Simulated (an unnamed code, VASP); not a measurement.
## HfO2 in VASP and in the unnamed code

```
Hf O
1.0
    -0.48071   -2.70889   -2.70889
     0.00000    2.46858   -2.46858
     5.42479    0.48070    0.48071
Hf O
2 4
Direct
  0.91658 0.00000 0.01929
  0.58342 0.50000 0.48071
  0.98027 0.50000 0.83299
  0.48354 0.00000 0.18279
  0.01646 0.50000 0.31721
  0.51973 0.00000 0.66701
```

Alike in both runs: functional PBE; k mesh 6 × 6 × 4; occupations gaussian, width 0.05 eV; no spin polarisation.

The unnamed code relaxed the structure, and its values are those at the end. VASP's run is a single point on that final structure, the one shown.

|  | VASP | unnamed code |
| --- | --- | --- |
| version | VASP 6.6.1 | unnamed code |
| potentials or method | VASP PAW PBE potentials, release 64 (Hf_pv, O) | scalar-relativistic, plane waves, PAW |
| plane-wave cutoff (eV) | 520 | 420 |
| valence electrons in the cell | 44 | 76 |

```csv
,VASP,unnamed code,unnamed code less VASP
gap on the k mesh at the Fermi level (eV),4.83,4.87,+0.032
least direct gap on the mesh (eV),4.83,4.87,+0.032
pressure (GPa),-2.9,0.0,+2.90
rms of the force components (eV/Å),0.045,0.001,-0.0448
```

VASP's potentials hold 44 valence electrons a cell and the unnamed code's 76, so a difference there can come from the potentials and not from the codes.

Neither program's run includes spin-orbit coupling.

How long it took:

- unnamed code: 225 s of wall time on 2 threads of an Arm Neoverse V2, started by `dft run input.yaml --threads 2 --pin off --max-ram 5120MiB --backend cpu --events-out ev --progress --plain --runs-dir out`.

Each time is that of a single run on a host shared with other jobs, which can slow it. The unnamed code's time covers its whole relaxation, of 19 steps. The unnamed code was a development build. These times show the scale of the cost.
